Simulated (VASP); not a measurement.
# Cs (P6_3/mmc) in VASP: further runs

Runs on Cs. Level: PBEsol. Tasks: single point, relaxation of cell and atoms.

All numbers are computed with VASP 6.6.1; they aren't measurements. Logs are shortened: lines on timing, memory, paths and dates and some standing lists are left out, and cuts for length are marked.

## 1. The cell of the first run

The structure is hexagonal, space group P6_3/mmc (No. 194). The conventional cell has a = 5.328 Å, b = 5.328 Å, c = 8.835 Å, α = 90.00°, β = 90.00°, γ = 120.00°.

This isn't the form of Cs at room conditions, which is bcc.

## 2. Single point, PBEsol

The input, INCAR:

```
SYSTEM = Cs
  ALGO = Normal
  EDIFF = 1E-6
  ENCUT = 500
  GGA = PS
  GGA_COMPAT = .FALSE.
  ISIF = 2
  ISMEAR = 0
  LASPH = .TRUE.
  LCHARG = .FALSE.
  LREAL = .FALSE.
  LWAVE = .FALSE.
  NBANDS = 16
  NELM = 120
  PREC = Accurate
  SIGMA = 0.05
```

The input, KPOINTS:

```
k-points
0
G
  5 5 3
  0 0 0
```

The input, POSCAR:

```
Cs
1.0
    5.3278172594      0.0000000000      0.0000000000
   -2.6639086297      4.6140250933      0.0000000000
    0.0000000000      0.0000000000      8.8347931043
Cs
2
Direct
    0.3333333333      0.6666666667      0.2500000000
    0.6666666667      0.3333333333      0.7500000000
```

Potentials or basis: VASP PAW PBE potentials, release 64 (Cs_sv).

Started as:

```console
$ cat potpaw_PBE.64/Cs_sv/POTCAR > POTCAR
$ mpirun -np 1 vasp_std > vasp.out
```

OUTCAR:

```text
SYSTEM = Cs
   EDIFF = 1E-6
   ENCUT = 500
   GGA = PS
   ISIF = 2
   ISMEAR = 0
   LASPH = .TRUE.
   LREAL = .FALSE.
   NELM = 120
   PREC = Accurate

 ion  position               nearest neighbor table
   1  0.333  0.667  0.250-
   2  0.667  0.333  0.750-

  LATTYP: Found a hexagonal cell.
 ALAT       =     5.3278172594
 C/A-ratio  =     1.6582387635

  Lattice vectors:

 A1 = (   5.3278172594,   0.0000000000,   0.0000000000)
 A2 = (  -2.6639086297,   4.6140250933,   0.0000000000)
 A3 = (   0.0000000000,   0.0000000000,   8.8347931043)

Analysis of symmetry for initial positions (statically):
=====================================================================
 Subroutine PRICEL returns:
 Original cell was already a primitive cell.

 Routine SETGRP: Setting up the symmetry group for a
 hexagonal supercell.

 Subroutine GETGRP returns: Found 24 space group operations
 (whereof 12 operations were pure point group operations)
 out of a pool of 24 trial point group operations.

The static configuration has the point symmetry D_3d.
 The point group associated with its full space group is D_6h.

Analysis of symmetry for dynamics (positions and initial velocities):
=====================================================================
 Subroutine PRICEL returns:
 Original cell was already a primitive cell.

 Routine SETGRP: Setting up the symmetry group for a
 hexagonal supercell.

 Subroutine GETGRP returns: Found 24 space group operations
 (whereof 12 operations were pure point group operations)
 out of a pool of 24 trial point group operations.

The dynamic configuration has the point symmetry D_3d.
 The point group associated with its full space group is D_6h.

 Subroutine INISYM returns: Found 24 space group operations
 (whereof 12 operations are pure point group operations),
 and found     1 'primitive' translations

----------------------------------------------------------------------------------------

                                     Primitive cell

  volume of cell :     217.1829

  direct lattice vectors                    reciprocal lattice vectors
     5.327817259  0.000000000  0.000000000     0.187694125  0.108365254  0.000000000
    -2.663908630  4.614025093  0.000000000     0.000000000  0.216730507  0.000000000
     0.000000000  0.000000000  8.834793104     0.000000000  0.000000000  0.113188842

  length of vectors
     5.327817259  5.327817259  8.834793104     0.216730507  0.216730507  0.113188842

  position of ions in fractional coordinates (direct lattice)
     0.333333333  0.666666667  0.250000000
     0.666666667  0.333333333  0.750000000

  ion indices of the primitive-cell ions
   primitive index   ion index
                 1           1
                 2           2

----------------------------------------------------------------------------------------

 KPOINTS: k-points

Automatic generation of k-mesh.
 Grid dimensions read from file:
 generate k-points for:    5    5    3

 Generating k-lattice:

  Cartesian coordinates                     Fractional coordinates (reciprocal lattice)
     0.037538825  0.021673051  0.000000000     0.200000000  0.000000000  0.000000000
     0.000000000  0.043346101  0.000000000     0.000000000  0.200000000  0.000000000
     0.000000000  0.000000000  0.037729614     0.000000000  0.000000000  0.333333333

  Length of vectors
     0.043346101  0.043346101  0.037729614

  Shift w.r.t. Gamma in fractional coordinates (k-lattice)
     0.000000000  0.000000000  0.000000000

 Subroutine IBZKPT returns following result:
 ===========================================

 Found     10 irreducible k-points:

 Following reciprocal coordinates:
            Coordinates               Weight
  0.000000  0.000000  0.000000      1.000000
  0.200000  0.000000  0.000000      6.000000
  0.400000  0.000000  0.000000      6.000000
  0.200000  0.200000  0.000000      6.000000
  0.400000  0.200000  0.000000      6.000000
  0.000000  0.000000  0.333333      2.000000
  0.200000  0.000000  0.333333     12.000000
  0.400000  0.000000  0.333333     12.000000
  0.200000  0.200000  0.333333     12.000000
  0.400000  0.200000  0.333333     12.000000
   k-points           NKPTS =     10   k-points in BZ     NKDIM =     10   number of bands    NBANDS=     16
   number of dos      NEDOS =    301   number of ions     NIONS =      2
   total plane-waves  NPLWV = 102400
   dimension x,y,z NGX =    40 NGY =   40 NGZ =   64
   dimension x,y,z NGXF=    80 NGYF=   80 NGZF=  128
   ions per type =               2
   NGX,Y,Z   is equivalent  to a cutoff of  12.48, 12.48, 12.04 a.u.
   NGXF,Y,Z  is equivalent  to a cutoff of  24.96, 24.96, 24.09 a.u.
 SYSTEM =  Cs
   PREC   = accura    normal or accurate (medium, high low for compatibility)
   ISTART =      0    job   : 0-new  1-cont  2-samecut
   ICHARG =      2    charge: 1-file 2-atom 10-const
   ISPIN  =      1    spin polarized calculation?
   LNONCOLLINEAR =      F non collinear calculations
   LSORBIT =      F    spin-orbit coupling
   LASPH  =      T    aspherical Exc in radial PAW
   ENCUT  =  500.0 eV  36.75 Ry    6.06 a.u.   9.71  9.71 16.11*2*pi/ulx,y,z
   NELM   =    120;   NELMIN=  2; NELMDL= -5     # of ELM steps
   EDIFF  = 0.1E-05   stopping-criterion for ELM
   LREAL  =      F    real-space projection
   EDIFFG = 0.1E-04   stopping-criterion for IOM
   NSW    =      0    number of steps for IOM
   IBRION =     -1    ionic relax: 0-MD 1-quasi-New 2-CG
   NFREE  =      0    steps in history (QN), initial steepest desc. (CG)
   ISIF   =      2    stress and relaxation
   ISYM   =      2    0-nonsym 1-usesym 2-fastsym
   POTIM  = 0.5000    time-step for ionic-motion
   TEBEG  =    0.0;   TEEND  =   0.0 temperature during run
   PSTRESS=    0.0 pullay stress
   NELECT =      18.0000    total number of electrons
   NUPDOWN=      -1.0000    fix difference up-down
   EMIN   =  10.00;   EMAX   =-10.00  energy-range for DOS
   EFERMI =   0.00;   METHOD = LEGACY
   ISMEAR =     0;   SIGMA  =   0.05  broadening in eV -4-tet -1-fermi 0-gaus
   EFERMI_NEDOS =   21; number of points for ismear=-14 and -15
   IALGO  =     38    algorithm
   IMIX   =      4    mixing-type and parameters
     AMIX     =   0.40;   BMIX     =  1.00
     AMIX_MAG =   1.60;   BMIX_MAG =  1.00
  volume/ion in A,a.u.               =     108.59       732.81
  Fermi-wavevector in a.u.,A,eV,Ry     =   0.713768  1.348826  6.931690  0.509465
  Thomas-Fermi vector in A             =   1.801492
   LORBIT       =      0    0 simple, 1 ext, 2 COOP (PROOUT), +10 PAW based schemes
   GGA     = PS    functional components
   LHFCALC =     F    Hartree Fock is set to
   AEXX    =    0.0000 exact exchange contribution
   IVDW    =     0    specifies the selected vdW correction
   LEPSILON=     F    determine dielectric tensor
   LRPA    =     F    only Hartree local field effects (RPA)
 non-spin polarized calculation
 Gauss-broadening in eV      SIGMA  =   0.05
  energy-cutoff  :      500.00
  volume of cell :      217.18
 maximum number of plane-waves:      5524
 NGX is ok and might be reduce to    40

 number of electron      17.9999997 magnetization

 Free energy of the ion-electron system (eV)
  ---------------------------------------------------
  ext. energy  EPLUGINS =         0.00000000
  ---------------------------------------------------
  free energy    TOTEN  =        -1.91796555 eV

  energy without entropy =       -1.91423157  energy(sigma->0) =       -1.91609856

 E-fermi :   0.6407     XC(G=0):  -5.6282

 val. band max:        0.4309880397   @ k =   0.0000   0.0000   0.0000
 cond. band min:       0.6652164747   @ k =   0.2000   0.2000   0.3333
 fundamental gap:      0.2342284349
 Fermi energy:         0.6407387886

 k-point     1 :       0.0000    0.0000    0.0000
  band No.  band energies     occupation
      1     -23.2942      2.00000
      2     -23.2868      2.00000
      3     -10.1685      2.00000
      4     -10.0252      2.00000
      5     -10.0252      2.00000
      6     -10.0079      2.00000
[... 8 lines left out ...]
     15       3.2782      0.00000
     16       3.2782      0.00000

 k-point     2 :       0.2000    0.0000    0.0000
  band No.  band energies     occupation
      1     -23.2916      2.00000
      2     -23.2854      2.00000
      3     -10.1485      2.00000
      4     -10.0719      2.00000
      5     -10.0519      2.00000
      6     -10.0392      2.00000
[... 8 lines left out ...]
     15       3.3177      0.00000
     16       3.3251      0.00000

 k-point     3 :       0.4000    0.0000    0.0000
  band No.  band energies     occupation
      1     -23.2870      2.00000
      2     -23.2837      2.00000
      3     -10.1476      2.00000
      4     -10.1239      2.00000
      5     -10.1063      2.00000
      6     -10.0605      2.00000
[... 8 lines left out ...]
     15       2.9413      0.00000
     16       4.0138      0.00000

 k-point     4 :       0.2000    0.2000    0.0000
  band No.  band energies     occupation
      1     -23.2879      2.00000
      2     -23.2839      2.00000
      3     -10.1163      2.00000
      4     -10.1136      2.00000
      5     -10.1110      2.00000
      6     -10.0606      2.00000
[... 8 lines left out ...]
     15       2.7373      0.00000
     16       3.7046      0.00000

 k-point     5 :       0.4000    0.2000    0.0000
  band No.  band energies     occupation
      1     -23.2851      2.00000
      2     -23.2836      2.00000
      3     -10.1454      2.00000
      4     -10.1215      2.00000
      5     -10.0899      2.00000
      6     -10.0842      2.00000
[... 8 lines left out ...]
     15       2.6394      0.00000
     16       3.6116      0.00000

 k-point     6 :       0.0000    0.0000    0.3333
  band No.  band energies     occupation
      1     -23.2924      2.00000
      2     -23.2887      2.00000
      3     -10.1296      2.00000
      4     -10.0493      2.00000
      5     -10.0201      2.00000
      6     -10.0201      2.00000
[... 8 lines left out ...]
     15       3.0820      0.00000
     16       3.0820      0.00000

 k-point     7 :       0.2000    0.0000    0.3333
  band No.  band energies     occupation
      1     -23.2901      2.00000
      2     -23.2870      2.00000
      3     -10.1247      2.00000
      4     -10.0770      2.00000
      5     -10.0573      2.00000
      6     -10.0326      2.00000
[... 8 lines left out ...]
     15       3.1809      0.00000
     16       3.3265      0.00000

 k-point     8 :       0.4000    0.0000    0.3333
  band No.  band energies     occupation
      1     -23.2862      2.00000
      2     -23.2845      2.00000
      3     -10.1589      2.00000
      4     -10.1442      2.00000
      5     -10.0708      2.00000
      6     -10.0521      2.00000
[... 8 lines left out ...]
     15       3.1694      0.00000
     16       3.7865      0.00000

 k-point     9 :       0.2000    0.2000    0.3333
  band No.  band energies     occupation
      1     -23.2870      2.00000
      2     -23.2849      2.00000
      3     -10.1357      2.00000
      4     -10.1239      2.00000
      5     -10.0714      2.00000
      6     -10.0650      2.00000
[... 8 lines left out ...]
     15       2.8013      0.00000
     16       3.5202      0.00000

 k-point    10 :       0.4000    0.2000    0.3333
  band No.  band energies     occupation
      1     -23.2847      2.00000
      2     -23.2840      2.00000
      3     -10.1529      2.00000
      4     -10.1419      2.00000
      5     -10.0937      2.00000
      6     -10.0745      2.00000
[... 8 lines left out ...]
     15       2.9194      0.00000
     16       3.6023      0.00000

------------------------ aborting loop because EDIFF is reached ----------------------------------------

  FORCE on cell =-STRESS in cart. coord.  units (eV):
  Direction    XX          YY          ZZ          XY          YZ          ZX
  --------------------------------------------------------------------------------------
  -------------------------------------------------------------------------------------
  Total       -0.0058834     -0.0058834     -0.0172864      0.0000000      0.0000000      0.0000000
  in kB       -0.0434022     -0.0434022     -0.1275233      0.0000000      0.0000000      0.0000000
  external PRESSURE =      -0.0714426 kB  Pullay stress =       0.0000000 kB

 VOLUME and BASIS-vectors are now :
 -----------------------------------------------------------------------------
  energy-cutoff  :      500.00
  volume of cell :      217.18
      direct lattice vectors                 reciprocal lattice vectors
     5.327817259  0.000000000  0.000000000     0.187694125  0.108365254  0.000000000
    -2.663908630  4.614025093  0.000000000     0.000000000  0.216730507  0.000000000
     0.000000000  0.000000000  8.834793104     0.000000000  0.000000000  0.113188842

 POSITION                                       TOTAL-FORCE (eV/Angst)
 -----------------------------------------------------------------------------------
     -0.00000      3.07602      2.20870         0.000000      0.000000      0.000000
      2.66391      1.53801      6.62609         0.000000     -0.000000      0.000000
 -----------------------------------------------------------------------------------
    total drift:                               -0.000000      0.000000     -0.000000

  FREE ENERGIE OF THE ION-ELECTRON SYSTEM (eV)
  ---------------------------------------------------
  free  energy   TOTEN  =        -1.9179655468 eV

  energy  without entropy=       -1.9142315716  energy(sigma->0) =       -1.91609856
```

It took 23 s on 1 thread of Intel Xeon 8481C, shared host; peak memory 0.29 GiB.

What came out:

```yaml
Free_energy: -1.9180 eV
Pressure: 0.0 GPa
Band_gap_on_the_k_mesh: zero (bands 9 and 10 overlap by 1.05 eV)
```

Caveat: the PAW data sets were made with another functional, which shifts forces and pressure a little; spin-orbit coupling is left out, which moves the levels of the heavy elements.

## 3. Relaxation of cell and atoms, PBEsol

The input, INCAR:

```
SYSTEM = Cs
  PREC = Accurate
  ENCUT = 500
  EDIFF = 1E-7
  ISMEAR = 0
  SIGMA = 0.05
  LREAL = .False.
  LASPH = .True.
  NELM = 120
  ALGO = Normal
  ISIF = 3
  LWAVE = .False.
  LCHARG = .False.
  GGA = PS
  IBRION = 2
  NSW = 80
  EDIFFG = -0.01
  GGA_COMPAT = .False.
  NELMIN = 4
```

The input, KPOINTS:

```
Automatic mesh
0
Gamma
  5 5 3
  0 0 0
```

POSCAR is that of step 2.

Potentials or basis: VASP PAW PBE potentials, release 64 (Cs_sv).

Started as:

```console
$ cat potpaw_PBE.64/Cs_sv/POTCAR > POTCAR
$ mpirun -np 1 vasp_std > vasp.out
```

It used 33 s of CPU time on 1 thread of Intel(R) Xeon(R) Processor (Emerald Rapids), with other jobs on the host.

It converged, with:

```
Free energy             : -1.9180 eV
Pressure after relaxing : 0.0 GPa
Band gap on the k mesh  : zero (bands 9 and 10 overlap by 1.05 eV)
```

Final structure:
```
CELL_PARAMETERS angstrom
5.32782 0.00000 0.00000
-2.66391 4.61403 0.00000
0.00000 0.00000 8.83479
ATOMIC_POSITIONS crystal
Cs 0.33333 0.66667 0.25000
Cs 0.66667 0.33333 0.75000
```

Levels at points of the mesh, in eV from the Fermi level:
```
           k point  band 5  band 6  band 7  band 8  band 9  band 10  band 11  band 12  band 13
(0.00, 0.00, 0.00)  -10.67  -10.65  -10.65  -10.65   -1.87    -0.21     0.66     2.27     2.32
```

Caveat: the PAW data sets were made with another functional, which shifts forces and pressure a little; spin-orbit coupling is left out, which moves the levels of the heavy elements.

## 4. Relaxation of cell and atoms, PBEsol

This run uses another cell than the first one, of 111.96 Å³/atom.

The input, INCAR:

```
SYSTEM = Cs
PREC = Accurate ; ENCUT = 500
EDIFF = 1E-7 ; ISMEAR = 0
SIGMA = 0.05 ; LREAL = .FALSE.
LASPH = .TRUE. ; NELM = 120
ALGO = Normal ; ISIF = 3
LWAVE = .FALSE. ; LCHARG = .FALSE.
GGA = PS ; IBRION = 2
NSW = 80 ; EDIFFG = -0.01
GGA_COMPAT = .FALSE. ; NELMIN = 4
```

The input, KPOINTS:

```
regular mesh
0
G
  5 5 3
  0 0 0
```

The input, POSCAR:

```
Cs
1.0
    5.4100000000      0.0000000000      0.0000000000
   -2.7050000000      4.6851974345      0.0000000000
    0.0000000000      0.0000000000      8.8345300000
Cs
2
Direct
    0.3333333333      0.6666666667      0.2500000000
    0.6666666667      0.3333333333      0.7500000000
```

Started as:

```console
$ cat potpaw_PBE.64/Cs_sv/POTCAR > POTCAR
$ mpirun -np 1 vasp_std > vasp.out
```

It took 81 s on 1 thread of Intel Xeon 8481C, shared host; peak memory 0.31 GiB.

Results (log left out):

| Item | Value |
| --- | --- |
| Free energy | -1.9183 eV |
| Relaxed volume | 108.15 Å³/atom |
| Relaxed cell | a = 5.328 Å, b = 5.328 Å, c = 8.799 Å, α = 90.00°, β = 90.00°, γ = 120.00° |
| Space group after relaxing (to 0.1 Å) | P6_3/mmc (No. 194) |
| Energy gained by relaxing | 1.0 meV/atom |
| Ionic steps | 4 |
| Pressure after relaxing | 0.0 GPa |
| Band gap on the k mesh | zero (bands 9 and 10 overlap by 1.05 eV) |

The path:
| step | energy change (eV) | largest force (eV/Å) | pressure (GPa) | volume (Å³) |
| --- | --- | --- | --- | --- |
| 1 | 0.0000 | 0.0000 | -0.07 | 223.93 |
| 2 | -0.0007 | 0.0000 | -0.05 | 222.43 |
| 3 | -0.0019 | 0.0000 | -0.01 | 217.96 |
| 4 | -0.0020 | 0.0000 | 0.00 | 216.30 |

Final structure:
```xyz
2
Lattice="5.3280 0.0000 0.0000 -2.6640 4.6141 0.0000 0.0000 0.0000 8.7986" Properties=species:S:1:pos:R:3 pbc="T T T"
Cs    0.0000    3.0761    2.1997
Cs    2.6640    1.5380    6.5990
```

Levels at points of the mesh, in eV from the Fermi level:
```
           k point  band 5  band 6  band 7  band 8  band 9  band 10  band 11  band 12  band 13
(0.00, 0.00, 0.00)  -10.67  -10.65  -10.65  -10.65   -1.88    -0.21     0.67     2.29     2.31
```

Caveat: the PAW data sets were made with another functional, which shifts forces and pressure a little; spin-orbit coupling is left out, which moves the levels of the heavy elements.

## 5. Summary

```tsv
task	cell	gap on the mesh (eV)	pressure (GPa)	relaxed volume (Å³/atom)
single point	a = 5.328, b = 5.328, c = 8.835 Å, angles 90.0, 90.0, 120.0°, 2 atoms	none	0.0	-
relaxation of cell and atoms	relaxed from a = 5.328, b = 5.328, c = 8.835 Å, angles 90.0, 90.0, 120.0°, 2 atoms	none	0.0	108.59
relaxation of cell and atoms	relaxed from a = 5.410, b = 5.410, c = 8.835 Å, angles 90.0, 90.0, 120.0°, 2 atoms	none	0.0	108.15
```

Alike in all rows: level PBEsol; potentials or basis VASP PAW PBE potentials, release 64 (Cs_sv); no spin polarisation; k mesh 5 × 5 × 3; cutoff (eV) 500; smearing gaussian 0.05 eV.

Caveats: the PAW data sets were made with another functional, which shifts forces and pressure a little; spin-orbit coupling is left out, which moves the levels of the heavy elements.

Absolute energies hang on the potentials; compare differences alone.

The gap in the log of VASP goes by the Fermi energy; the results here count the filled bands.